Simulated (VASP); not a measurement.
Here is a VASP 6.6.1 calculation.

File INCAR:

```
  PREC = Accurate
  ENCUT = 500
  EDIFF = 1E-6
  ISMEAR = -1
  SIGMA = 0.05
  LREAL = F
  LASPH = T
  NELM = 200
  ALGO = Normal
  ISIF = 2
  LWAVE = F
  LCHARG = T
  MAGMOM = 0 0 0
  LORBIT = 11
  LSORBIT = T
  GGA_COMPAT = F
  LORBMOM = T
  LMAXMIX = 6
  GGA = PE
  LVHAR = T
  NBANDS = 22
```

File KPOINTS:

```
Automatic mesh
0
Gamma
  11 11 11
```

Contents of POSCAR:

```
La
1.0
    3.3175402633      0.0000000000      0.0000000000
    0.0000000000      3.3175402633      0.0000000000
    0.0000000000      0.0000000000      3.3175402633
La
1
Direct
    0.0000000000      0.0000000000      0.0000000000
```

Potentials or basis: VASP PAW PBE potentials, release 64 (La).

Run with:

```sh
$ cat potpaw_PBE.64/La/POTCAR > POTCAR
$ mpirun -np 1 vasp_ncl > vasp.out
```

Task: What does it give for the net moment?

Result: 0.00 μB per cell.

Task: What does it give for the pressure?

Result: 0.0 GPa.

Moments on the atoms (μB; x, y, z):
```
La  0.00 0.00 0.00
```

Timing: the PBE single point with spin-orbit coupling behind this needed 67 s of wall time on one MPI rank of Intel Xeon 8481C. The host was shared, so the time is rough.
